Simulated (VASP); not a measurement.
Write the native input for VASP 6.6.1 that does the following.

* Task: single point
* Functional: PBE
* Potentials or basis: VASP PAW PBE potentials, release 64 (Cd, Te)
* Cutoff: 500 eV
* k mesh: 10 × 10 × 10
* Occupations: gaussian, width 0.02 eV
* Spin: no spin polarisation
* Dipole correction: no
* Further INCAR settings: ALGO = Normal; EDIFF = 1e-06; NBANDS = 16

The structure of CdTe lies in POSCAR:

```
CdTe
1.0
    0.0000000000      3.3096311653      3.3096311653
    3.3096311653      0.0000000000      3.3096311653
    3.3096311653      3.3096311653      0.0000000000
Cd Te
1 1
Direct
    0.0000000000      0.0000000000      0.0000000000
    0.2500000000      0.2500000000      0.2500000000
```

The input as run:

INCAR

```
ALGO = Normal
EDIFF = 1E-6
ENCUT = 500
GGA = PE
GGA_COMPAT = F
ISIF = 2
ISMEAR = 0
LASPH = T
LCHARG = F
LREAL = F
LWAVE = F
NBANDS = 16
NELM = 120
PREC = Accurate
SIGMA = 0.02
```

KPOINTS

```
k-points
0
Gamma
  10 10 10
```

Potentials or basis: VASP PAW PBE potentials, release 64 (Cd, Te).

Command:

```sh
$ cat potpaw_PBE.64/Cd/POTCAR potpaw_PBE.64/Te/POTCAR > POTCAR
$ mpirun -np 1 vasp_std > vasp.out
```

It gave:

```yaml
Pressure: 0.1 GPa
Band_gap_on_the_k_mesh: 0.58 eV
```

Caveat: semilocal functionals underestimate gaps, and a narrow one can read as zero; spin-orbit coupling is left out, which moves the levels of the heavy elements.

It took 30 s on 1 thread of Intel Xeon 8481C (shared host), peak memory 0.23 GiB.
